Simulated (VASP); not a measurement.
# Se (P4/mmm) in VASP: a series of runs

The runs below take Se through single point, with LDA.

All numbers are computed with VASP 6.6.1; they aren't measurements. Logs are shortened: lines on timing, memory, paths and dates and some standing lists are left out, and cuts for length are marked.

## 1. The cell of the first run

Symmetry: P4/mmm, No. 123, tetragonal system. The conventional cell has a = 2.967 Å, b = 2.967 Å, c = 2.522 Å, α = 90.00°, β = 90.00°, γ = 90.00°. Se (site symmetry 4/mmm) has 6 Se at 2.52 to 2.97 Å within 3.3 Å.

## 2. Single point, LDA

INCAR

```
PREC = Accurate ; ENCUT = 520
EDIFF = 1E-6 ; ISMEAR = 0
SIGMA = 0.15 ; LREAL = False
LASPH = True ; NELM = 80
ALGO = Normal ; ISIF = 2
LWAVE = False ; LCHARG = False
NBANDS = 9
```

KPOINTS

```
regular mesh
0
Gamma
  18 18 18
```

POSCAR

```
Se
1.0
    2.9670191712      0.0000000000      0.0000000000
    0.0000000000      2.9670191712      0.0000000000
    0.0000000000      0.0000000000      2.5219662955
Se
1
Direct
    0.0000000000      0.0000000000      0.0000000000
```

Potentials or basis: VASP PAW LDA potentials, release 64 (Se).

Launch:

```console
$ cat potpaw_LDA.64/Se/POTCAR > POTCAR
$ mpirun -np 1 vasp_std > vasp.out
```

OUTCAR:

```text
PREC = Accurate
   ENCUT = 520
   EDIFF = 1E-6
   ISMEAR = 0
   LREAL = False
   LASPH = True
   NELM = 80
   ISIF = 2

 ion  position               nearest neighbor table
   1  0.000  0.000  0.000-

  LATTYP: Found a simple tetragonal cell.
 ALAT       =     2.9670191712
 C/A-ratio  =     0.8500000000

  Lattice vectors:

 A1 = (   2.9670191712,   0.0000000000,   0.0000000000)
 A2 = (   0.0000000000,   2.9670191712,   0.0000000000)
 A3 = (   0.0000000000,   0.0000000000,   2.5219662955)

Analysis of symmetry for initial positions (statically):
=====================================================================
 Subroutine PRICEL returns:
 Original cell was already a primitive cell.

 Routine SETGRP: Setting up the symmetry group for a
 simple tetragonal supercell.

 Subroutine GETGRP returns: Found 16 space group operations
 (whereof 16 operations were pure point group operations)
 out of a pool of 16 trial point group operations.

The static configuration has the point symmetry D_4h.

Analysis of symmetry for dynamics (positions and initial velocities):
=====================================================================
 Subroutine PRICEL returns:
 Original cell was already a primitive cell.

 Routine SETGRP: Setting up the symmetry group for a
 simple tetragonal supercell.

 Subroutine GETGRP returns: Found 16 space group operations
 (whereof 16 operations were pure point group operations)
 out of a pool of 16 trial point group operations.

The dynamic configuration has the point symmetry D_4h.

 Subroutine INISYM returns: Found 16 space group operations
 (whereof 16 operations are pure point group operations),
 and found     1 'primitive' translations

----------------------------------------------------------------------------------------

                                     Primitive cell

  volume of cell :      22.2014

  direct lattice vectors                    reciprocal lattice vectors
     2.967019171  0.000000000  0.000000000     0.337038604  0.000000000  0.000000000
     0.000000000  2.967019171  0.000000000     0.000000000  0.337038604  0.000000000
     0.000000000  0.000000000  2.521966295     0.000000000  0.000000000  0.396516005

  length of vectors
     2.967019171  2.967019171  2.521966295     0.337038604  0.337038604  0.396516005

  position of ions in fractional coordinates (direct lattice)
     0.000000000  0.000000000  0.000000000
[... 78 lines left out ...]
   EDIFFG = 0.1E-04   stopping-criterion for IOM
   NSW    =      0    number of steps for IOM
   IBRION =     -1    ionic relax: 0-MD 1-quasi-New 2-CG
   NFREE  =      0    steps in history (QN), initial steepest desc. (CG)
   ISIF   =      2    stress and relaxation
   ISYM   =      2    0-nonsym 1-usesym 2-fastsym
   POTIM  = 0.5000    time-step for ionic-motion
   TEBEG  =    0.0;   TEEND  =   0.0 temperature during run
   PSTRESS=    0.0 pullay stress
   NELECT =       6.0000    total number of electrons
   NUPDOWN=      -1.0000    fix difference up-down
   EMIN   =  10.00;   EMAX   =-10.00  energy-range for DOS
   EFERMI =   0.00;   METHOD = LEGACY
   ISMEAR =     0;   SIGMA  =   0.15  broadening in eV -4-tet -1-fermi 0-gaus
   EFERMI_NEDOS =   21; number of points for ismear=-14 and -15
   IALGO  =     38    algorithm
   IMIX   =      4    mixing-type and parameters
     AMIX     =   0.40;   BMIX     =  1.00
     AMIX_MAG =   1.60;   BMIX_MAG =  1.00
  volume/ion in A,a.u.               =      22.20       149.82
  Fermi-wavevector in a.u.,A,eV,Ry     =   1.058438  2.000157 15.242472  1.120290
  Thomas-Fermi vector in A             =   2.193747
   LORBIT       =      0    0 simple, 1 ext, 2 COOP (PROOUT), +10 PAW based schemes
   GGA     = CA    functional components
   LHFCALC =     F    Hartree Fock is set to
   AEXX    =    0.0000 exact exchange contribution
   IVDW    =     0    specifies the selected vdW correction
   LEPSILON=     F    determine dielectric tensor
   LRPA    =     F    only Hartree local field effects (RPA)
 non-spin polarized calculation
 Gauss-broadening in eV      SIGMA  =   0.15
  energy-cutoff  :      520.00
  volume of cell :       22.20
 maximum number of plane-waves:       618
 NGX is ok and might be reduce to    24

 number of electron       5.9999998 magnetization

 Free energy of the ion-electron system (eV)
  ---------------------------------------------------
  ext. energy  EPLUGINS =         0.00000000
  ---------------------------------------------------
  free energy    TOTEN  =        -3.96510239 eV

  energy without entropy =       -3.95895333  energy(sigma->0) =       -3.96202786

 E-fermi :   4.7667     XC(G=0): -10.2029

 val. band max:        4.7644167148   @ k =   0.5000   0.1111   0.0000
 cond. band min:       4.7729683052   @ k =   0.4444   0.1111   0.0556
 fundamental gap:      0.0085515904
 Fermi energy:         4.7666880923

 k-point     1 :       0.0000    0.0000    0.0000
  band No.  band energies     occupation
      1     -11.5349      2.00000
      2       4.8381      0.50073
      3       4.8381      0.50073
      4       9.5774      0.00000
      5      10.6950      0.00000
      6      11.7405      0.00000
      7      16.0695      0.00000
      8      24.5810      0.00000
      9      26.8790      0.00000
[... 265 lines left out ...]
 k-point    24 :       0.3333    0.1111    0.0000
  band No.  band energies     occupation
      1     -10.3652      2.00000
      2      -0.6078      2.00000
      3       4.3842      1.99969
      4      10.3568      0.00000
      5      13.8237      0.00000
      6      15.4447      0.00000
      7      17.7450      0.00000
      8      20.2637      0.00000
      9      23.6446      0.00000

 [... further k-points ...]

------------------------ aborting loop because EDIFF is reached ----------------------------------------

  FORCE on cell =-STRESS in cart. coord.  units (eV):
  Direction    XX          YY          ZZ          XY          YZ          ZX
  --------------------------------------------------------------------------------------
  -------------------------------------------------------------------------------------
  Total       -0.7480414     -0.7480414      1.4846827      0.0000000      0.0000000      0.0000000
  in kB      -53.9829031    -53.9829031    107.1431124      0.0000000      0.0000000      0.0000000
  external PRESSURE =      -0.2742313 kB  Pullay stress =       0.0000000 kB

 VOLUME and BASIS-vectors are now :
 -----------------------------------------------------------------------------
  energy-cutoff  :      520.00
  volume of cell :       22.20
      direct lattice vectors                 reciprocal lattice vectors
     2.967019171  0.000000000  0.000000000     0.337038604  0.000000000  0.000000000
     0.000000000  2.967019171  0.000000000     0.000000000  0.337038604  0.000000000
     0.000000000  0.000000000  2.521966295     0.000000000  0.000000000  0.396516005

 POSITION                                       TOTAL-FORCE (eV/Angst)
 -----------------------------------------------------------------------------------
      0.00000      0.00000      0.00000         0.000000      0.000000      0.000000
 -----------------------------------------------------------------------------------
    total drift:                                0.000000      0.000000      0.000000

  FREE ENERGIE OF THE ION-ELECTRON SYSTEM (eV)
  ---------------------------------------------------
  free  energy   TOTEN  =        -3.9651023904 eV

  energy  without entropy=       -3.9589533253  energy(sigma->0) =       -3.96202786
```

stdout:

```text
POSCAR found type information on POSCAR Se
 POSCAR found :  1 types and       1 ions
 scaLAPACK will be used
 LDA part: xc-table for (Slater(with rela. corr.)+CA(PZ))
 , standard interpolation
 POSCAR, INCAR and KPOINTS ok, starting setup
 FFT: planning ... GRIDC
 FFT: planning ... GRID_SOFT
 FFT: planning ... GRID
 WAVECAR not read
 entering main loop
```

Run time: 49 s. Hardware: 1 thread of Intel Xeon Platinum 8488C (Sapphire Rapids), shared host; peak memory 0.2 GiB.

What came out:

```
Free energy            : -3.9651 eV
Pressure               : 0.0 GPa
Band gap on the k mesh : zero (bands 3 and 4 overlap by 5.49 eV)
```

Stress tensor (GPa, compression positive):
```
-5.40  0.00  0.00
 0.00 -5.40  0.00
 0.00  0.00 10.71
```

Levels at points of the mesh, in eV from the Fermi level:
```
           k point  band 1  band 2  band 3  band 4  band 5  band 6  band 7
(0.00, 0.00, 0.00)  -16.30    0.07    0.07    4.81    5.93    6.97   11.30
(0.50, 0.00, 0.00)  -14.79   -6.83    1.16    5.77    8.73   12.17   12.17
(0.50, 0.50, 0.00)  -13.35   -5.24   -5.24    2.70    6.63   14.88   19.33
(0.00, 0.00, 0.50)  -12.51   -7.63    2.75    2.75   10.69   11.31   11.71
(0.50, 0.00, 0.50)  -10.96   -6.32   -3.52    3.13    3.69   13.50   13.62
(0.50, 0.50, 0.50)   -9.42   -5.17   -2.18   -2.18    5.47    5.47    7.19
```

Caveat: the stress differs along the axes, from -5 to 11 GPa.

## 3. Single point, LDA

INCAR

```
SYSTEM = Se
PREC = Accurate
ENCUT = 520
EDIFF = 1E-6
ISMEAR = 0
SIGMA = 0.15
LREAL = .FALSE.
LASPH = .TRUE.
NELM = 60
ALGO = Normal
ISIF = 2
LWAVE = .FALSE.
LCHARG = .FALSE.
GGA = CA
NBANDS = 9
```

KPOINTS

```
regular mesh
0
G
  18 18 18
  0 0 0
```

POSCAR

```
Se
1.0
    2.6448410633      0.0000000000      0.0000000000
    0.0000000000      2.6448410633      0.0000000000
    0.0000000000      0.0000000000      3.1738092759
Se
1
Direct
    0.0000000000      0.0000000000      0.0000000000
```

Potentials or basis: VASP PAW LDA potentials, release 64 (Se).

Launch:

```console
$ cat potpaw_LDA.64/Se/POTCAR > POTCAR
$ mpirun -np 1 vasp_std > vasp.out
```

Run time: 39 s. Hardware: 1 thread of Intel Xeon Platinum 8488C (Sapphire Rapids), shared host; peak memory 0.2 GiB.

The run converged. Its results:

```
Free energy            : -4.0281 eV
Pressure               : -0.3 GPa
Band gap on the k mesh : zero (bands 3 and 4 overlap by 6.19 eV)
```

Stress tensor (GPa, compression positive):
```
 0.78  0.00  0.00
 0.00  0.78  0.00
 0.00  0.00 -2.41
```

Levels at points of the mesh, in eV from the Fermi level:
| k point | band 1 | band 2 | band 3 | band 4 | band 5 | band 6 | band 7 |
| --- | --- | --- | --- | --- | --- | --- | --- |
| (0.00, 0.00, 0.00) | -16.34 | -1.17 | 3.08 | 3.08 | 5.15 | 8.88 | 10.27 |
| (0.50, 0.00, 0.00) | -13.39 | -7.45 | 1.02 | 5.05 | 9.15 | 10.36 | 11.07 |
| (0.50, 0.50, 0.00) | -10.34 | -4.97 | -4.97 | 3.02 | 3.03 | 13.29 | 13.38 |
| (0.00, 0.00, 0.50) | -15.37 | -6.48 | 3.71 | 3.71 | 9.91 | 12.35 | 13.82 |
| (0.50, 0.00, 0.50) | -12.46 | -6.49 | -3.66 | 2.98 | 5.58 | 14.40 | 16.55 |
| (0.50, 0.50, 0.50) | -9.38 | -4.19 | -4.19 | -1.16 | 4.69 | 6.77 | 6.77 |

## 4. Single point, LDA

INCAR

```
SYSTEM = Se
PREC     = Accurate       ! precision mode
ENCUT    = 520            ! plane-wave cutoff, eV
EDIFF    = 1E-6           ! SCF threshold, eV
ISMEAR   = 0              ! smearing method
SIGMA    = 0.15           ! smearing width, eV
LREAL    = .FALSE.        ! projectors in reciprocal space
LASPH    = .TRUE.         ! aspherical terms in the spheres
NELM     = 80             ! most SCF steps
ALGO     = Normal         ! electronic algorithm
ISIF     = 2              ! what is computed and relaxed
LWAVE    = .FALSE.        ! write WAVECAR
LCHARG   = .TRUE.         ! write CHGCAR
LELF     = .TRUE.         ! ELF
LVHAR    = .TRUE.       
NBANDS   = 9              ! bands
```

KPOINTS is that of step 3.

POSCAR

```
Se
1.0
    3.0532459767      0.0000000000      0.0000000000
    0.0000000000      3.0532459767      0.0000000000
    0.0000000000      0.0000000000      2.3815318618
Se
1
Direct
    0.0000000000      0.0000000000      0.0000000000
```

Launch:

```console
$ cat potpaw_LDA.64/Se/POTCAR > POTCAR
$ mpirun -np 1 vasp_std > vasp.out
```

Run time: 25 s. Hardware: 1 thread of Intel Xeon Platinum 8488C (Sapphire Rapids), shared host; peak memory 0.2 GiB.

It converged, with:

```yaml
Free_energy: -3.8130 eV
Pressure: 4.9 GPa
Band_gap_on_the_k_mesh: zero (bands 3 and 4 overlap by 5.24 eV)
```

Stress tensor (GPa, compression positive):
```
-2.32  0.00  0.00
 0.00 -2.32  0.00
 0.00  0.00 19.26
```

Levels at points of the mesh, in eV from the Fermi level:
```tsv
k point	band 1	band 2	band 3	band 4	band 5	band 6	band 7
(0.00, 0.00, 0.00)	-16.50	-0.61	-0.61	5.13	6.63	7.11	13.54
(0.50, 0.00, 0.00)	-15.27	-6.71	0.31	7.87	7.94	11.52	11.66
(0.50, 0.50, 0.00)	-14.12	-5.33	-5.33	2.74	8.55	15.86	21.11
(0.00, 0.00, 0.50)	-11.53	-7.96	2.93	2.93	11.00	11.27	11.31
(0.50, 0.00, 0.50)	-10.22	-6.97	-2.53	3.54	3.71	12.69	13.77
(0.50, 0.50, 0.50)	-8.94	-6.09	-1.39	-1.39	5.55	5.55	8.13
```

Caveat: the stress differs along the axes, from -2 to 19 GPa.

## 5. Single point, LDA

INCAR

```
PREC = Accurate
ENCUT = 520
EDIFF = 1E-7
ISMEAR = 0
SIGMA = 0.15
LREAL = F
LASPH = T
NELM = 80
ALGO = Normal
ISIF = 2
LWAVE = F
LCHARG = F
NBANDS = 9
```

KPOINTS

```
Automatic mesh
0
Gamma
  18 18 18
```

POSCAR

```
Se
1.0
    2.5752073920      0.0000000000      0.0000000000
    0.0000000000      2.5752073920      0.0000000000
    0.0000000000      0.0000000000      3.3477696096
Se
1
Direct
    0.0000000000      0.0000000000      0.0000000000
```

Launch:

```console
$ cat potpaw_LDA.64/Se/POTCAR > POTCAR
$ mpirun -np 1 vasp_std > vasp.out
```

Run time: 41 s. Hardware: 1 thread of Intel Xeon Platinum 8488C (Sapphire Rapids), shared host; peak memory 0.21 GiB.

The run converged. Its results:

```
Free energy            : -3.9900 eV
Pressure               : 3.4 GPa
Band gap on the k mesh : zero (bands 3 and 4 overlap by 6.59 eV)
```

Stress tensor (GPa, compression positive):
```
 5.97  0.00  0.00
 0.00  5.97  0.00
 0.00  0.00 -1.75
```

Levels at points of the mesh, in eV from the Fermi level:
```csv
k point,band 1,band 2,band 3,band 4,band 5,band 6
"(0.00, 0.00, 0.00)",-16.60,-2.12,3.79,3.79,4.31,9.29
"(0.50, 0.00, 0.00)",-13.25,-7.74,0.45,6.03,8.80,9.23
"(0.50, 0.50, 0.00)",-9.70,-5.03,-5.03,2.81,3.08,12.61
"(0.00, 0.00, 0.50)",-15.95,-6.33,4.20,4.20,9.97,12.80
"(0.50, 0.00, 0.50)",-12.63,-7.09,-3.15,3.14,6.37,14.88
"(0.50, 0.50, 0.50)",-9.05,-4.51,-4.51,-0.30,4.28,7.27
```

Caveat: the stress differs along the axes, from -2 to 6 GPa.

## 6. Overview

| cell | gap on the mesh (eV) | pressure (GPa) |
| --- | --- | --- |
| a = 2.967, b = 2.967, c = 2.522 Å, 1 atom | none | 0.0 |
| a = 2.645, b = 2.645, c = 3.174 Å, 1 atom | none | -0.3 |
| a = 3.053, b = 3.053, c = 2.382 Å, 1 atom | none | 4.9 |
| a = 2.575, b = 2.575, c = 3.348 Å, 1 atom | none | 3.4 |

Alike in all rows: task single point; level LDA; potentials or basis VASP PAW LDA potentials, release 64 (Se); no spin polarisation; k mesh 18 × 18 × 18; cutoff (eV) 520; smearing gaussian 0.15 eV.

Caveats: the stress differs along the axes, from -5 to 11 GPa (at least some runs); the stress differs along the axes, from -2 to 19 GPa (at least some runs); the stress differs along the axes, from -2 to 6 GPa (at least some runs).

Total energies depend on the potentials used, so only differences within one code and one set of settings carry meaning.

The gap in the log of VASP goes by the Fermi energy; the results here count the filled bands.